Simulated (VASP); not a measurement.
# H2Pt9Se18S in VASP: a series of runs, part 2 of 2

VASP 6.6.1. Earlier steps stand in the parts before.

### Step 3. Single point, PBEsol

INCAR

```
SYSTEM = H2Pt9Se18S
ALGO = Normal
EDIFF = 1E-6
ENCUT = 400
GGA = PS
GGA_COMPAT = .FALSE.
ISIF = 2
ISMEAR = -1
LASPH = .TRUE.
LCHARG = .FALSE.
LREAL = .FALSE.
LWAVE = .FALSE.
NBANDS = 124
NELECT = 194.0
NELM = 120
NELMDL = -8
PREC = Accurate
SIGMA = 0.05
```

KPOINTS

```
k-points
0
G
  1 1 1
  0 0 0
```

POSCAR

```
H2Pt9Se18S
1.0
   11.2500000000      0.0000000000      0.0000000000
   -5.6250000000      9.7427860000      0.0000000000
    0.0000000000      0.0000000000     13.9000000000
Pt Se S H
9 18 1 2
Direct
    0.0225025836      0.0222318339      0.1566834532
   -0.0051924107      0.3374907342      0.1734316547
    0.0059792211      0.6701984422      0.1909352518
    0.3400702561      0.0023094010      0.1629064748
    0.3535075743      0.3360640375      0.1601079137
    0.3353625311      0.6611250622      0.1540000000
    0.6613514320     -0.0120704694      0.1570791367
    0.6632550326      0.3261900651      0.1927625899
    0.6782063532      0.6825460397      0.1698992806
    0.2416316311      0.1317077066      0.2425899281
    0.1213627677      0.2422099798      0.0715179856
    0.2150373446      0.4382524670      0.2513309353
    0.1171129054      0.5574791441      0.0674748201
    0.2268021026      0.7588486497      0.2535971223
    0.1184631894      0.8851574899      0.0795035971
    0.5419958869      0.0970051072      0.2580143885
    0.4825636950      0.2391718344      0.0731654676
    0.5367741845      0.4357172579      0.2632661871
    0.4690640658      0.5576125761      0.0672014388
    0.5478772791      0.7790790027      0.2450791367
    0.4324590887      0.8722248441      0.0627338129
    0.8723248816      0.1009875409      0.2562589928
    0.7778017945      0.2210969224      0.0941942446
    0.8819873521      0.4519035931      0.2842949640
    0.8015569302      0.5692827493      0.0914028777
    0.8983237950      0.8225675900      0.2726618705
    0.8034237482      0.8820474965      0.0588992806
    0.3959504211      0.8658919533      0.4910287770
    0.5228027247      0.9961832273      0.5217841727
    0.4301002629      0.8181027480      0.5943021583
```

Potentials or basis: VASP PAW PBE potentials, release 64 (Pt, Se, S, H).

Command:

```
> cat potpaw_PBE.64/Pt/POTCAR potpaw_PBE.64/Se/POTCAR potpaw_PBE.64/S/POTCAR potpaw_PBE.64/H/POTCAR > POTCAR
> mpirun -np 1 vasp_gam > vasp.out
```

OUTCAR:

```text
SYSTEM = H2Pt9Se18S
   EDIFF = 1E-6
   ENCUT = 400
   GGA = PS
   ISIF = 2
   ISMEAR = -1
   LASPH = .TRUE.
   LREAL = .FALSE.
   NELECT = 194.0
   NELM = 120
   NELMDL = -8
   PREC = Accurate

 ion  position               nearest neighbor table
   1  0.023  0.022  0.157-  10 2.45  11 2.45  15 2.52  26 2.54  27 2.55  22 2.66
   2  0.995  0.337  0.173-  23 2.39  12 2.41  22 2.58  11 2.59  13 2.60  24 2.70
   3  0.006  0.670  0.191-  14 2.33  25 2.43  24 2.50  15 2.61  13 2.78  26 2.79
   4  0.340  0.002  0.163-  16 2.37  15 2.45  10 2.49  21 2.58  17 2.64  14 2.69
   5  0.354  0.336  0.160-  18 2.29  10 2.30  19 2.52  17 2.52  11 2.59  12 2.67
   6  0.335  0.661  0.154-  21 2.42  20 2.43  14 2.44  13 2.44  12 2.56  19 2.61
   7  0.661  0.988  0.157-  20 2.38  23 2.43  22 2.48  21 2.59  16 2.63  27 2.78
   8  0.663  0.326  0.193-  16 2.41  17 2.42  24 2.49  18 2.50  23 2.54  25 2.76
   9  0.678  0.683  0.170-  20 2.45  27 2.50  19 2.50  25 2.55  26 2.60  18 2.74
  10  0.242  0.132  0.243-   5 2.30   1 2.45   4 2.49
  11  0.121  0.242  0.072-   1 2.45   5 2.59   2 2.59
  12  0.215  0.438  0.251-   2 2.41   6 2.56   5 2.67
  13  0.117  0.557  0.067-   6 2.44   2 2.60   3 2.78
  14  0.227  0.759  0.254-   3 2.33   6 2.44   4 2.69
[... 243 lines left out ...]
      2     -20.7254      2.00000
      3     -20.6252      2.00000
      4     -20.4646      2.00000
      5     -20.4097      2.00000
      6     -20.3109      2.00000
[... 101 lines left out ...]
    108      -5.2349      0.00000
    109      -5.1613      0.00000
 [bands above 109 left out]

------------------------ aborting loop because EDIFF is reached ----------------------------------------

  FORCE on cell =-STRESS in cart. coord.  units (eV):
  Direction    XX          YY          ZZ          XY          YZ          ZX
  --------------------------------------------------------------------------------------
  -------------------------------------------------------------------------------------
  Total      -49.0555341    -47.8640922   -106.3315905     11.0901496      0.1637660     10.9999642
  in kB      -51.5879304    -50.3349826   -111.8207514     11.6626570      0.1722201     11.5678159
  external PRESSURE =     -71.2478881 kB  Pullay stress =       0.0000000 kB

 VOLUME and BASIS-vectors are now :
 -----------------------------------------------------------------------------
  energy-cutoff  :      400.00
  volume of cell :     1523.53
      direct lattice vectors                 reciprocal lattice vectors
    11.250000000  0.000000000  0.000000000     0.088888889  0.051320023  0.000000000
    -5.625000000  9.742786000  0.000000000     0.000000000  0.102640046  0.000000000
     0.000000000  0.000000000 13.900000000     0.000000000  0.000000000  0.071942446

 POSITION                                       TOTAL-FORCE (eV/Angst)
 -----------------------------------------------------------------------------------
      0.12810      0.21660      2.17790        -1.172946     -0.620725      0.030557
      9.29320      3.28810      2.41070        -0.247931      0.292711     -0.148162
     -3.70260      6.52960      2.65400        -0.755597     -0.348689     -0.236440
      3.81280      0.02250      2.26440         0.271939     -0.295033     -0.792194
      2.08660      3.27420      2.22550        -0.992247      0.939421     -1.608185
      0.05400      6.44120      2.14060         0.285781     -1.137090     -0.977287
[... 22 lines left out ...]
      0.27800      9.70560      7.25280        -0.706645     -0.671724     -0.305947
      0.23680      7.97060      8.26080        -0.772697     -0.125405     -1.231842
 -----------------------------------------------------------------------------------
    total drift:                               -0.000725      0.000152      0.000068

  FREE ENERGIE OF THE ION-ELECTRON SYSTEM (eV)
  ---------------------------------------------------
  free  energy   TOTEN  =       -98.1096958790 eV

  energy  without entropy=      -97.8408151427  energy(sigma->0) =      -97.97525551
```

OSZICAR:

```text
N       E                     dE             d eps       ncg     rms          rms(c)
DAV:   1     0.144274441226E+04    0.14427E+04   -0.72661E+04   248   0.106E+03
DAV:   2     0.205466450015E+02   -0.14222E+04   -0.13552E+04   312   0.233E+02
DAV:   3    -0.131859956458E+03   -0.15241E+03   -0.14621E+03   296   0.790E+01
[... 29 lines left out ...]
DAV:  33    -0.981096839352E+02   -0.25271E-04   -0.28450E-06   184   0.209E-03    0.687E-03
DAV:  34    -0.981096883427E+02   -0.44074E-05   -0.47852E-07   136   0.992E-04    0.267E-03
DAV:  35    -0.981096927011E+02   -0.43584E-05   -0.16344E-07   136   0.631E-04    0.975E-04
DAV:  36    -0.981096951716E+02   -0.24705E-05   -0.18581E-07   136   0.529E-04    0.167E-03
DAV:  37    -0.981096958790E+02   -0.70742E-06   -0.67166E-08   136   0.286E-04
   1 F= -.98109696E+02 E0= -.97975256E+02  d E =-.268881E+00
```

It took 26 min on 1 thread of Intel Xeon 8259CL, shared host; peak memory 1.1 GiB.

Results:

```yaml
Free_energy: -98.1097 eV
Largest_force: 4.622 eV/Å
```

Forces in eV/Å, atoms in the order of the input:
```
Pt  -1.173 -0.621  0.031
Pt  -0.248  0.293 -0.148
Pt  -0.756 -0.349 -0.236
Pt   0.272 -0.295 -0.792
Pt  -0.992  0.939 -1.608
Pt   0.286 -1.137 -0.977
Pt  -0.008  0.277 -0.961
Pt   0.281  1.131  0.384
Pt   0.743 -0.018 -0.268
Se  -0.182 -1.926  1.375
Se   0.026  0.003 -0.494
Se   0.727  0.206  0.470
Se  -0.882 -0.575  0.242
Se   0.208  1.374  0.645
Se  -0.432  0.053 -0.490
Se   0.983 -0.066  1.007
Se  -1.104 -0.929 -1.029
Se   1.767  1.602  1.317
Se  -0.616  0.333 -0.409
Se   0.487 -0.500  0.949
Se   0.560  1.023 -0.668
Se   0.789  0.291  0.129
Se  -0.333  0.096 -1.075
Se   0.437 -0.093 -0.055
Se  -0.655 -0.604 -0.011
Se   0.330 -0.879 -0.005
Se  -0.531  0.377 -0.085
S    1.497  0.794  4.301
H   -0.707 -0.672 -0.306
H   -0.773 -0.125 -1.232
```

Caveat: the k points lie up to 0.64 Å⁻¹ apart; the cell carries a net charge on a neutralising background, which shifts energy and pressure; the cell is charged against a uniform background, so pressure and absolute levels hang on convention; the PAW data sets were made with another functional, which shifts forces and pressure a little.

### Step 4. Single point, PBEsol

INCAR

```
SYSTEM = H2Pt9Se18S
  ALGO = Normal
  EDIFF = 1E-6
  ENCUT = 400
  GGA = PS
  GGA_COMPAT = .FALSE.
  ISIF = 2
  ISMEAR = -1
  LASPH = .TRUE.
  LCHARG = .TRUE.
  LELF = .TRUE.
  LREAL = .FALSE.
  LVHAR = .TRUE.
  LWAVE = .FALSE.
  NBANDS = 124
  NELECT = 194.0
  NELM = 120
  NELMDL = -8
  PREC = Accurate
  SIGMA = 0.05
```

KPOINTS is that of step 3.

POSCAR

```
H2Pt9Se18S
1.0
   11.2500000000      0.0000000000      0.0000000000
   -5.6250000000      9.7427860000      0.0000000000
    0.0000000000      0.0000000000     13.9000000000
Pt Se S H
9 18 1 2
Direct
    0.0241738922      0.0227655621      0.1567194245
   -0.0044805627      0.3376344302      0.1738057554
    0.0064571355      0.6710298266      0.1904316547
    0.3406924325      0.0040337538      0.1630431655
    0.3540386246      0.3363616937      0.1607482014
    0.3376242174      0.6633728792      0.1556834532
    0.6624810842     -0.0109311649      0.1579784173
    0.6626266717      0.3262311212      0.1940071942
    0.6775281726      0.6837674562      0.1704532374
    0.2402230542      0.1279305529      0.2429208633
    0.1243821938      0.2438932765      0.0718057554
    0.2134802623      0.4359738580      0.2527410072
    0.1180797087      0.5583105284      0.0654604317
    0.2223493281      0.7557386563      0.2526115108
    0.1171513643      0.8841516174      0.0775323741
    0.5402751729      0.0959992347      0.2574820144
    0.4826020731      0.2384841461      0.0707122302
    0.5339583936      0.4346190094      0.2608633094
    0.4671474543      0.5575304641      0.0664604317
    0.5465908443      0.7783194663      0.2458057554
    0.4320519892      0.8705928674      0.0611079137
    0.8702435787      0.1002382686      0.2572877698
    0.7806522595      0.2235089635      0.0935755396
    0.8821020720      0.4514930329      0.2839280576
    0.8016043682      0.5681331808      0.0895899281
    0.8950810677      0.8216643576      0.2709496403
    0.8021075545      0.8821706645      0.0582733813
    0.3938814679      0.8643318246      0.4910359712
    0.5237208278      1.0058416556      0.5135035971
    0.4246168445      0.8153314668      0.5826402878
```

Potentials or basis: VASP PAW PBE potentials, release 64 (Pt, Se, S, H).

Command:

```
> cat potpaw_PBE.64/Pt/POTCAR potpaw_PBE.64/Se/POTCAR potpaw_PBE.64/S/POTCAR potpaw_PBE.64/H/POTCAR > POTCAR
> mpirun -np 1 vasp_gam > vasp.out
```

OUTCAR:

```text
SYSTEM = H2Pt9Se18S
   EDIFF = 1E-6
   ENCUT = 400
   GGA = PS
   ISIF = 2
   ISMEAR = -1
   LASPH = .TRUE.
   LREAL = .FALSE.
   NELECT = 194.0
   NELM = 120
   NELMDL = -8
   PREC = Accurate

 ion  position               nearest neighbor table
   1  0.024  0.023  0.157-  10 2.42  11 2.46  15 2.52  26 2.54  27 2.58  22 2.69
   2  0.996  0.338  0.174-  23 2.37  12 2.39  22 2.59  11 2.60  13 2.63  24 2.69
   3  0.006  0.671  0.190-  14 2.29  25 2.44  24 2.51  15 2.60  13 2.79  26 2.80
   4  0.341  0.004  0.163-  16 2.35  10 2.46  15 2.48  21 2.62  17 2.63  14 2.72
   5  0.354  0.336  0.161-  18 2.24  10 2.33  19 2.52  17 2.54  11 2.57  12 2.68
   6  0.338  0.663  0.156-  20 2.39  21 2.41  14 2.43  13 2.48  12 2.60  19 2.61
   7  0.662  0.989  0.158-  20 2.39  22 2.45  23 2.45  21 2.62  16 2.63  27 2.78
   8  0.663  0.326  0.194-  16 2.41  17 2.45  24 2.48  18 2.49  23 2.57  25 2.78
   9  0.678  0.684  0.170-  20 2.44  27 2.50  19 2.52  26 2.56  25 2.59  18 2.74
  10  0.240  0.128  0.243-   5 2.33   1 2.42   4 2.46
  11  0.124  0.244  0.072-   1 2.46   5 2.57   2 2.60
  12  0.213  0.436  0.253-   2 2.39   6 2.60   5 2.68
  13  0.118  0.558  0.065-   6 2.48   2 2.63   3 2.79
  14  0.222  0.756  0.253-   3 2.29   6 2.43   4 2.72
[... 243 lines left out ...]
      2     -20.7727      2.00000
      3     -20.6369      2.00000
      4     -20.5076      2.00000
      5     -20.4596      2.00000
      6     -20.3554      2.00000
[... 101 lines left out ...]
    108      -5.2502      0.00000
    109      -5.2136      0.00000
 [bands above 109 left out]

------------------------ aborting loop because EDIFF is reached ----------------------------------------

  FORCE on cell =-STRESS in cart. coord.  units (eV):
  Direction    XX          YY          ZZ          XY          YZ          ZX
  --------------------------------------------------------------------------------------
  -------------------------------------------------------------------------------------
  Total      -47.1762632    -50.6564792   -105.7687145     11.6479881      1.8038351     13.8203865
  in kB      -49.6116457    -53.2715211   -111.2288181     12.2492927      1.8969546     14.5338370
  external PRESSURE =     -71.3706616 kB  Pullay stress =       0.0000000 kB

 VOLUME and BASIS-vectors are now :
 -----------------------------------------------------------------------------
  energy-cutoff  :      400.00
  volume of cell :     1523.53
      direct lattice vectors                 reciprocal lattice vectors
    11.250000000  0.000000000  0.000000000     0.088888889  0.051320023  0.000000000
    -5.625000000  9.742786000  0.000000000     0.000000000  0.102640046  0.000000000
     0.000000000  0.000000000 13.900000000     0.000000000  0.000000000  0.071942446

 POSITION                                       TOTAL-FORCE (eV/Angst)
 -----------------------------------------------------------------------------------
      0.14390      0.22180      2.17840        -1.336270     -0.668021     -0.119219
      9.30040      3.28950      2.41590        -0.252296      0.258336     -0.186012
     -3.70190      6.53770      2.64700        -1.149684     -0.604884     -0.547289
      3.81010      0.03930      2.26630         0.187374     -0.573118     -1.169560
      2.09090      3.27710      2.23440        -1.424467      0.256349     -1.907345
      0.06680      6.46310      2.16400         0.016164     -1.516130     -1.160521
[... 22 lines left out ...]
      5.85900      0.05691      7.13770        -0.850863     -1.376699     -0.010643
      0.19070      7.94360      8.09870        -0.328855     -0.179245     -0.373004
 -----------------------------------------------------------------------------------
    total drift:                               -0.001213     -0.000713      0.000797

  FREE ENERGIE OF THE ION-ELECTRON SYSTEM (eV)
  ---------------------------------------------------
  free  energy   TOTEN  =       -97.9560770004 eV

  energy  without entropy=      -97.6915654974  energy(sigma->0) =      -97.82382125
```

stdout:

```text
POSCAR found type information on POSCAR PtSeS H
 POSCAR found :  4 types and      30 ions
 scaLAPACK will be used
 -----------------------------------------------------------------------------
|                                                                             |
|                                                                             |
|     You have a (more or less) 'large supercell' and for larger cells it     |
|     might be more efficient to use real-space projection operators.         |
|     Therefore, try LREAL= Auto in the INCAR file.                           |
|     Mind: For very accurate calculation, you might also keep the            |
|     reciprocal projection scheme (i.e. LREAL=.FALSE.).                      |
|                                                                             |
 -----------------------------------------------------------------------------

 -----------------------------------------------------------------------------
|                                                                             |
|                                                                             |
|     You enforced a specific xc type in the INCAR file but a different       |
|     I HOPE YOU KNOW WHAT YOU ARE DOING!                                     |
|                                                                             |
 -----------------------------------------------------------------------------

 LDA part: xc-table for (Slater+PW92), standard interpolation
 POSCAR, INCAR and KPOINTS ok, starting setup
 FFT: planning ... GRIDC
 FFT: planning ... GRID_SOFT
 FFT: planning ... GRID
 WAVECAR not read
 entering main loop
 the old and the new charge density differ
 old charge density:   206.00000 new  194.00000
    0.415E+01
```

Run time: 26 min. Hardware: 1 thread of Intel Xeon 8259CL, shared host; peak memory 1.1 GiB.

What came out:

| Property | Result |
| --- | --- |
| Free energy | -97.9561 eV |
| Largest force | 3.768 eV/Å |

Forces in eV/Å, atoms in the order of the input:
```
Pt  -1.336 -0.668 -0.119
Pt  -0.252  0.258 -0.186
Pt  -1.150 -0.605 -0.547
Pt   0.187 -0.573 -1.170
Pt  -1.424  0.256 -1.907
Pt   0.016 -1.516 -1.161
Pt  -0.071  0.197 -1.089
Pt   0.276  1.032  0.071
Pt   0.715 -0.077 -0.521
Se  -0.188 -1.380  1.296
Se  -0.165 -0.114 -0.505
Se   0.860  0.337  0.473
Se  -0.799 -0.526  0.428
Se   0.676  1.662  0.896
Se  -0.350  0.117 -0.423
Se   1.145  0.037  1.127
Se  -1.015 -0.847 -0.712
Se   2.337  1.955  1.820
Se  -0.500  0.351 -0.328
Se   0.618 -0.264  1.060
Se   0.481  1.173 -0.583
Se   0.947  0.368  0.187
Se  -0.556 -0.088 -1.042
Se   0.342 -0.123 -0.107
Se  -0.769 -0.534  0.129
Se   0.416 -0.807  0.083
Se  -0.456  0.385 -0.004
S    1.195  1.550  3.220
H   -0.851 -1.377 -0.011
H   -0.329 -0.179 -0.373
```

Caveat: the k points lie up to 0.64 Å⁻¹ apart; the cell carries a net charge on a neutralising background, which shifts energy and pressure; the cell is charged against a uniform background, so pressure and absolute levels hang on convention; the PAW data sets were made with another functional, which shifts forces and pressure a little.
